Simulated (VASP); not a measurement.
# Sb (P4/mmm) in VASP: further runs

Runs on Sb. Level: PBEsol. Tasks: single point.

All numbers are computed with VASP 6.6.1; they aren't measurements. Logs are shortened: lines on timing, memory, paths and dates and some standing lists are left out, and cuts for length are marked.

**1. The cell of the first run**

It takes space group P4/mmm (No. 123, tetragonal). Conventional cell: a = 3.192 Å, b = 3.192 Å, c = 3.160 Å, α = 90.00°, β = 90.00°, γ = 90.00°. Sb (site symmetry 4/mmm) has 6 Sb at 3.16 to 3.19 Å within 4.2 Å.

This isn't the form of Sb at room conditions, which is rhombohedral.

**2. Single point, PBEsol (equal xx and yy strain of +1 %)**

File INCAR:

```
SYSTEM = Sb
PREC = Accurate
ENCUT = 500
EDIFF = 1E-6
ISMEAR = -1
SIGMA = 0.05
LREAL = .FALSE.
LASPH = .TRUE.
NELM = 120
ALGO = Normal
ISIF = 2
LWAVE = .FALSE.
LCHARG = .FALSE.
GGA = PS
NBANDS = 8
GGA_COMPAT = .FALSE.
```

File KPOINTS:

```
Automatic mesh
0
G
  13 13 13
  0 0 0
```

File POSCAR:

```
Sb
1.0
    3.1916000000      0.0000000000      0.0000000000
    0.0000000000      3.1916000000      0.0000000000
    0.0000000000      0.0000000000      3.1600000000
Sb
1
Direct
    0.0000000000      0.0000000000      0.0000000000
```

Potentials or basis: VASP PAW PBE potentials, release 64 (Sb).

On the command line:

```console
> cat potpaw_PBE.64/Sb/POTCAR > POTCAR
> mpirun -np 1 vasp_std > vasp.out
```

OUTCAR:

```text
SYSTEM = Sb
   PREC = Accurate
   ENCUT = 500
   EDIFF = 1E-6
   ISMEAR = -1
   LREAL = .FALSE.
   LASPH = .TRUE.
   NELM = 120
   ISIF = 2
   GGA = PS

 ion  position               nearest neighbor table
   1  0.000  0.000  0.000-

  LATTYP: Found a simple tetragonal cell.
 ALAT       =     3.1916000000
 C/A-ratio  =     0.9900990099

  Lattice vectors:

 A1 = (   3.1916000000,   0.0000000000,   0.0000000000)
 A2 = (   0.0000000000,   3.1916000000,   0.0000000000)
 A3 = (   0.0000000000,   0.0000000000,   3.1600000000)

Analysis of symmetry for initial positions (statically):
=====================================================================
 Subroutine PRICEL returns:
 Original cell was already a primitive cell.

 Routine SETGRP: Setting up the symmetry group for a
 simple tetragonal supercell.

 Subroutine GETGRP returns: Found 16 space group operations
 (whereof 16 operations were pure point group operations)
 out of a pool of 16 trial point group operations.

The static configuration has the point symmetry D_4h.

Analysis of symmetry for dynamics (positions and initial velocities):
=====================================================================
 Subroutine PRICEL returns:
 Original cell was already a primitive cell.

 Routine SETGRP: Setting up the symmetry group for a
 simple tetragonal supercell.

 Subroutine GETGRP returns: Found 16 space group operations
 (whereof 16 operations were pure point group operations)
 out of a pool of 16 trial point group operations.

The dynamic configuration has the point symmetry D_4h.

 Subroutine INISYM returns: Found 16 space group operations
 (whereof 16 operations are pure point group operations),
 and found     1 'primitive' translations

----------------------------------------------------------------------------------------

                                     Primitive cell

  volume of cell :      32.1887

  direct lattice vectors                    reciprocal lattice vectors
     3.191600000  0.000000000  0.000000000     0.313322471  0.000000000  0.000000000
     0.000000000  3.191600000  0.000000000     0.000000000  0.313322471  0.000000000
     0.000000000  0.000000000  3.160000000     0.000000000  0.000000000  0.316455696

  length of vectors
     3.191600000  3.191600000  3.160000000     0.313322471  0.313322471  0.316455696

  position of ions in fractional coordinates (direct lattice)
     0.000000000  0.000000000  0.000000000

  ion indices of the primitive-cell ions
   primitive index   ion index
                 1           1

----------------------------------------------------------------------------------------

[... 75 lines left out ...]
   ISIF   =      2    stress and relaxation
   ISYM   =      2    0-nonsym 1-usesym 2-fastsym
   POTIM  = 0.5000    time-step for ionic-motion
   TEBEG  =    0.0;   TEEND  =   0.0 temperature during run
   PSTRESS=    0.0 pullay stress
   NELECT =       5.0000    total number of electrons
   NUPDOWN=      -1.0000    fix difference up-down
   EMIN   =  10.00;   EMAX   =-10.00  energy-range for DOS
   EFERMI =   0.00;   METHOD = LEGACY
   ISMEAR =    -1;   SIGMA  =   0.05  broadening in eV -4-tet -1-fermi 0-gaus
   EFERMI_NEDOS =   21; number of points for ismear=-14 and -15
   IALGO  =     38    algorithm
   IMIX   =      4    mixing-type and parameters
     AMIX     =   0.40;   BMIX     =  1.00
     AMIX_MAG =   1.60;   BMIX_MAG =  1.00
  volume/ion in A,a.u.               =      32.19       217.22
  Fermi-wavevector in a.u.,A,eV,Ry     =   0.880029  1.663013 10.537039  0.774451
  Thomas-Fermi vector in A             =   2.000333
   LORBIT       =      0    0 simple, 1 ext, 2 COOP (PROOUT), +10 PAW based schemes
   GGA     = PS    functional components
   LHFCALC =     F    Hartree Fock is set to
   AEXX    =    0.0000 exact exchange contribution
   IVDW    =     0    specifies the selected vdW correction
   LEPSILON=     F    determine dielectric tensor
   LRPA    =     F    only Hartree local field effects (RPA)
 non-spin polarized calculation
  energy-cutoff  :      500.00
  volume of cell :       32.19
 maximum number of plane-waves:       835
 NGX is ok and might be reduce to    24

 number of electron       5.0000001 magnetization

 Free energy of the ion-electron system (eV)
  ---------------------------------------------------
  ext. energy  EPLUGINS =         0.00000000
  ---------------------------------------------------
  free energy    TOTEN  =        -4.47998090 eV

  energy without entropy =       -4.47697053  energy(sigma->0) =       -4.47847572

 E-fermi :   6.1056     XC(G=0):  -9.4373

 val. band max:        6.1009940551   @ k =   0.3846   0.3077   0.3077
 cond. band min:       6.1612809155   @ k =   0.3077   0.1538   0.2308
 fundamental gap:      0.0602868604
 Fermi energy:         6.1056091675

 k-point     1 :       0.0000    0.0000    0.0000
  band No.  band energies     occupation
      1      -5.7776      2.00000
      2       9.0449      0.00000
      3       9.0449      0.00000
      4       9.3053      0.00000
      5      12.8793      0.00000
      6      12.9776      0.00000
      7      13.7658      0.00000
      8      23.2636      0.00000
[... 243 lines left out ...]
 k-point    24 :       0.3846    0.3077    0.0000
  band No.  band energies     occupation
      1      -2.9172      2.00000
      2       2.9199      2.00000
      3       4.6557      2.00000
      4      10.9430      0.00000
      5      11.7991      0.00000
      6      16.2175      0.00000
      7      18.9447      0.00000
      8      19.2728      0.00000

 [... further k-points ...]

------------------------ aborting loop because EDIFF is reached ----------------------------------------

  FORCE on cell =-STRESS in cart. coord.  units (eV):
  Direction    XX          YY          ZZ          XY          YZ          ZX
  --------------------------------------------------------------------------------------
  -------------------------------------------------------------------------------------
  Total       -1.2128477     -1.2128477     -0.9617842      0.0000000      0.0000000      0.0000000
  in kB      -60.3688412    -60.3688412    -47.8722904      0.0000000      0.0000000      0.0000000
  external PRESSURE =     -56.2033243 kB  Pullay stress =       0.0000000 kB

 VOLUME and BASIS-vectors are now :
 -----------------------------------------------------------------------------
  energy-cutoff  :      500.00
  volume of cell :       32.19
      direct lattice vectors                 reciprocal lattice vectors
     3.191600000  0.000000000  0.000000000     0.313322471  0.000000000  0.000000000
     0.000000000  3.191600000  0.000000000     0.000000000  0.313322471  0.000000000
     0.000000000  0.000000000  3.160000000     0.000000000  0.000000000  0.316455696

 POSITION                                       TOTAL-FORCE (eV/Angst)
 -----------------------------------------------------------------------------------
      0.00000      0.00000      0.00000         0.000000      0.000000      0.000000
 -----------------------------------------------------------------------------------
    total drift:                               -0.000000      0.000000      0.000000

  FREE ENERGIE OF THE ION-ELECTRON SYSTEM (eV)
  ---------------------------------------------------
  free  energy   TOTEN  =        -4.4799809009 eV

  energy  without entropy=       -4.4769705298  energy(sigma->0) =       -4.47847572
```

OSZICAR:

```text
N       E                     dE             d eps       ncg     rms          rms(c)
DAV:   1     0.447784810645E+01    0.44778E+01   -0.15532E+03  3168   0.385E+02
DAV:   2    -0.435983993207E+01   -0.88377E+01   -0.84816E+01  4336   0.502E+01
DAV:   3    -0.448074862757E+01   -0.12091E+00   -0.12062E+00  3776   0.668E+00
DAV:   4    -0.448127677243E+01   -0.52814E-03   -0.52814E-03  4808   0.533E-01
DAV:   5    -0.448127951402E+01   -0.27416E-05   -0.27417E-05  4144   0.251E-02    0.161E+00
DAV:   6    -0.448048141515E+01    0.79810E-03   -0.10031E-03  3936   0.167E-01    0.940E-01
DAV:   7    -0.447997569068E+01    0.50572E-03   -0.21769E-03  3528   0.244E-01    0.645E-02
DAV:   8    -0.447998008264E+01   -0.43920E-05   -0.59382E-05  4240   0.503E-02    0.595E-03
DAV:   9    -0.447998090087E+01   -0.81823E-06   -0.95220E-07  4512   0.718E-03
   1 F= -.44799809E+01 E0= -.44784757E+01  d E =-.301037E-02
```

Wall time 13 s (1 thread of Intel Xeon (Emerald Rapids), shared host); peak memory 0.17 GiB.

What came out:

```
Free energy            : -4.4800 eV
Pressure               : -5.6 GPa
Band gap on the k mesh : zero (an odd number of electrons rules out a gap without spin polarisation)
```

Caveat: the cell differs from its parent crystal (equal xx and yy strain of +1 %); the cell stands under tension; the PAW data sets were made with another functional, which shifts forces and pressure a little; spin-orbit coupling is left out, which moves the levels of the heavy elements; an odd number of electrons without spin polarisation forces a metal; a magnetic or distorted state may lie lower.

**3. Single point, PBEsol (equal xx and yy strain of -2 %)**

File INCAR:

```
PREC = Accurate ; ENCUT = 500
EDIFF = 1E-6 ; ISMEAR = -1
SIGMA = 0.05 ; LREAL = False
LASPH = True ; NELM = 120
ALGO = Normal ; ISIF = 2
LWAVE = False ; LCHARG = True
GGA = PS ; LELF = True
LVHAR = True ; NBANDS = 8
GGA_COMPAT = False
```

File KPOINTS:

```
regular mesh
0
Gamma
  13 13 13
```

File POSCAR:

```
Sb
1.0
    3.0968000000      0.0000000000      0.0000000000
    0.0000000000      3.0968000000      0.0000000000
    0.0000000000      0.0000000000      3.1600000000
Sb
1
Direct
    0.0000000000      0.0000000000      0.0000000000
```

Potentials or basis: VASP PAW PBE potentials, release 64 (Sb).

On the command line:

```console
> cat potpaw_PBE.64/Sb/POTCAR > POTCAR
> mpirun -np 1 vasp_std > vasp.out
```

Wall time 16 s (1 thread of Intel Xeon 8481C, shared host); peak memory 0.17 GiB.

It converged, with:

| Item | Value |
| --- | --- |
| Free energy | -4.5288 eV |
| Pressure | -3.0 GPa |
| Band gap on the k mesh | zero (an odd number of electrons rules out a gap without spin polarisation) |

Stress tensor (GPa, compression positive):
```
-1.97  0.00  0.00
 0.00 -1.97  0.00
 0.00  0.00 -5.08
```

Levels at points of the mesh, in eV from the Fermi level:
| k point | band 1 | band 2 | band 3 | band 4 | band 5 |
| --- | --- | --- | --- | --- | --- |
| (0.00, 0.00, 0.00) | -12.34 | 2.80 | 3.35 | 3.35 | 6.69 |

Caveat: the cell differs from its parent crystal (equal xx and yy strain of -2 %); the cell stands under tension; the PAW data sets were made with another functional, which shifts forces and pressure a little; spin-orbit coupling is left out, which moves the levels of the heavy elements; an odd number of electrons without spin polarisation forces a metal; a magnetic or distorted state may lie lower.

**4. Single point, PBEsol (zz strain of +3 %)**

INCAR is that of step 3.

File KPOINTS:

```
Automatic mesh
0
Gamma
  13 13 13
```

File POSCAR:

```
Sb
1.0
    3.1600000000      0.0000000000      0.0000000000
    0.0000000000      3.1600000000      0.0000000000
    0.0000000000      0.0000000000      3.2548000000
Sb
1
Direct
    0.0000000000      0.0000000000      0.0000000000
```

Potentials or basis: VASP PAW PBE potentials, release 64 (Sb).

On the command line:

```console
> cat potpaw_PBE.64/Sb/POTCAR > POTCAR
> mpirun -np 1 vasp_std > vasp.out
```

OUTCAR:

```text
PREC = Accurate
   ENCUT = 500
   EDIFF = 1E-6
   ISMEAR = -1
   LREAL = False
   LASPH = True
   NELM = 120
   ISIF = 2
   GGA = PS

 ion  position               nearest neighbor table
   1  0.000  0.000  0.000-

  LATTYP: Found a simple tetragonal cell.
 ALAT       =     3.1600000000
 C/A-ratio  =     1.0300000000

  Lattice vectors:

[... 441 lines left out ...]
      4      10.9934      0.00000
      5      11.1053      0.00000
      6      15.6177      0.00000
      7      18.2635      0.00000
      8      18.7474      0.00000

 [... further k-points ...]

------------------------ aborting loop because EDIFF is reached ----------------------------------------

  FORCE on cell =-STRESS in cart. coord.  units (eV):
  Direction    XX          YY          ZZ          XY          YZ          ZX
  --------------------------------------------------------------------------------------
  -------------------------------------------------------------------------------------
  Total       -0.9631780     -0.9631780     -1.6461992      0.0000000      0.0000000      0.0000000
  in kB      -47.4808677    -47.4808677    -81.1511147      0.0000000      0.0000000      0.0000000
  external PRESSURE =     -58.7042834 kB  Pullay stress =       0.0000000 kB

 VOLUME and BASIS-vectors are now :
 -----------------------------------------------------------------------------
  energy-cutoff  :      500.00
  volume of cell :       32.50
      direct lattice vectors                 reciprocal lattice vectors
     3.160000000  0.000000000  0.000000000     0.316455696  0.000000000  0.000000000
     0.000000000  3.160000000  0.000000000     0.000000000  0.316455696  0.000000000
     0.000000000  0.000000000  3.254800000     0.000000000  0.000000000  0.307238540

 POSITION                                       TOTAL-FORCE (eV/Angst)
 -----------------------------------------------------------------------------------
      0.00000      0.00000      0.00000         0.000000      0.000000      0.000000
 -----------------------------------------------------------------------------------
    total drift:                               -0.000000      0.000000      0.000000

  FREE ENERGIE OF THE ION-ELECTRON SYSTEM (eV)
  ---------------------------------------------------
  free  energy   TOTEN  =        -4.4625118696 eV

  energy  without entropy=       -4.4589398239  energy(sigma->0) =       -4.46072585
```

Run time: 20 s. Hardware: 1 thread of Intel Xeon 8481C, shared host; peak memory 0.17 GiB.

What came out:

```
Free energy            : -4.4625 eV
Pressure               : -5.9 GPa
Band gap on the k mesh : zero (an odd number of electrons rules out a gap without spin polarisation)
```

Stress tensor (GPa, compression positive):
```
-4.75  0.00  0.00
 0.00 -4.75  0.00
 0.00  0.00 -8.12
```

Levels at points of the mesh, in eV from the Fermi level:
| k point | band 1 | band 2 | band 3 | band 4 | band 5 | band 6 | band 7 |
| --- | --- | --- | --- | --- | --- | --- | --- |
| (0.00, 0.00, 0.00) | -11.82 | 2.51 | 3.26 | 3.26 | 6.52 | 7.01 | 7.73 |

Caveat: the cell differs from its parent crystal (zz strain of +3 %); the cell stands under tension; the PAW data sets were made with another functional, which shifts forces and pressure a little; spin-orbit coupling is left out, which moves the levels of the heavy elements; an odd number of electrons without spin polarisation forces a metal; a magnetic or distorted state may lie lower.

**5. Summary**

| cell | gap on the mesh (eV) | pressure (GPa) |
| --- | --- | --- |
| a = 3.192, b = 3.192, c = 3.160 Å, 1 atom | none | -5.6 |
| a = 3.097, b = 3.097, c = 3.160 Å, 1 atom | none | -3.0 |
| a = 3.160, b = 3.160, c = 3.255 Å, 1 atom | none | -5.9 |

Alike in all rows: task single point; level PBEsol; potentials or basis VASP PAW PBE potentials, release 64 (Sb); no spin polarisation; k mesh 13 × 13 × 13; cutoff (eV) 500; smearing fermi-dirac 0.05 eV.

Caveats: the cell stands under tension; the PAW data sets were made with another functional, which shifts forces and pressure a little; spin-orbit coupling is left out, which moves the levels of the heavy elements; an odd number of electrons without spin polarisation forces a metal; a magnetic or distorted state may lie lower.

Total energies depend on the potentials used, so only differences within one code and one set of settings carry meaning.

The gap in the log of VASP goes by the Fermi energy; the results here count the filled bands.